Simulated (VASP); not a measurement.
Write the native input for VASP 6.6.1 that does the following.

| Quantity | Value |
| --- | --- |
| Task | single point |
| Functional | PBE |
| Potentials or basis | VASP PAW PBE potentials, release 64 (In_d, Sb) |
| Cutoff | 520 eV |
| k mesh | 6 × 6 × 6 |
| Occupations | gaussian, width 0.1 eV |
| Spin | no spin polarisation |
| Dipole correction | no |
| Further INCAR settings | ALGO = Fast; EDIFF = 1e-07; NBANDS = 30 |

The structure of In3Sb lies in POSCAR:

```
In3Sb
1.0
   -2.3068047200      3.0862369000      3.9938345200
    2.3068047200     -3.0862369000      3.9938345200
    2.3068047200      3.0862369000     -3.9938345200
In Sb
3 1
Direct
    0.6887070000      0.1887070000      0.5000000000
    0.3112930000      0.8112930000      0.5000000000
    0.0000000000      0.0000000000      0.0000000000
    0.5000000000      0.5000000000      0.0000000000
```

These files were run (other wordings do the same):

INCAR

```
ALGO = Fast
EDIFF = 1E-7
ENCUT = 520
GGA = PE
ISIF = 2
ISMEAR = 0
LASPH = True
LCHARG = False
LREAL = False
LWAVE = False
NBANDS = 30
NELM = 60
PREC = Accurate
SIGMA = 0.1
```

KPOINTS

```
k-points
0
Gamma
  6 6 6
```

Potentials or basis: VASP PAW PBE potentials, release 64 (In_d, Sb).

Run with:

```sh
$ cat potpaw_PBE.64/In_d/POTCAR potpaw_PBE.64/Sb/POTCAR > POTCAR
$ mpirun -np 1 vasp_std > vasp.out
```

Results of the run:

```yaml
Pressure: 7.1 GPa
Largest_force: 2.404 eV/Å
Band_gap_on_the_k_mesh: zero (band 22 reaches 8.73 eV, above the bottom of band 23 at 6.11 eV)
```

Caveat: spin-orbit coupling is left out, which moves the levels of the heavy elements; forces of over 1 eV/Å act on the atoms, so gaps and moduli don't describe the material at rest.

Run time: 2.2 min on 1 thread of AMD EPYC 9R45 96-Core Processor (Zen 5) (shared host), peak memory 0.3 GiB.
